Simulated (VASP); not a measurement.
Runs of VASP 6.6.1 on CaO. The structure is that of space group P6_3/mmc (No. 194), or close to it. The cells are those of the table. 

```csv
cell,gap on the mesh (eV),pressure (GPa)
"a = 3.872, b = 3.872, c = 4.641 Å, angles 90.0, 90.0, 120.0°, 4 atoms",3.48,11.7
"a = 3.992, b = 3.992, c = 4.713 Å, angles 90.0, 90.0, 120.0°, 4 atoms",3.16,(a)
"a = 3.872, b = 3.872, c = 4.928 Å, angles 90.0, 90.0, 120.0°, 4 atoms",(d),4.8
"a = 3.932, b = 3.932, c = 4.785 Å, angles 90.0, 90.0, 120.0°, 4 atoms",3.31,4.4
"a = 3.932, b = 3.932, c = 4.928 Å, angles 90.0, 90.0, 120.0°, 4 atoms",(b),1.6
"a = 3.932, b = 3.932, c = 4.641 Å, angles 90.0, 90.0, 120.0°, 4 atoms",3.31,8.0
"a = 3.872, b = 3.872, c = 4.857 Å, angles 90.0, 90.0, 120.0°, 4 atoms",(c),6.2
"a = 3.992, b = 3.992, c = 4.641 Å, angles 90.0, 90.0, 120.0°, 4 atoms",3.15,4.9
```

Alike in all rows: task single point; level PBE; potentials or basis VASP PAW PBE potentials, release 64 (Ca_sv, O); no spin polarisation; k mesh 9 × 9 × 6; cutoff (eV) 520; smearing gaussian 0.05 eV.

Question: Estimate the missing entries.

Answer: (a) 3.1; (b) 3.27; (c) 3.45; (d) 3.42.

Caveats: the cell stands under pressure (at least some runs); the stress differs along the axes, from -1 to 7 GPa (at least some runs); the stress differs along the axes, from -2 to 3 GPa (at least some runs); the stress differs along the axes, from 2 to 8 GPa (at least some runs); the stress differs along the axes, from 3 to 9 GPa (at least some runs).

A k mesh can miss the band edges.

Timing: 7 timed runs behind this (PBE single point; inputs of 4 atoms) took 32 to 40 s of wall time each (median 34 s), on one MPI rank of Intel Xeon 6975P-C (Granite Rapids). Launch command: `mpirun -np 1 vasp_std > vasp.out`. The hosts were shared with other jobs.
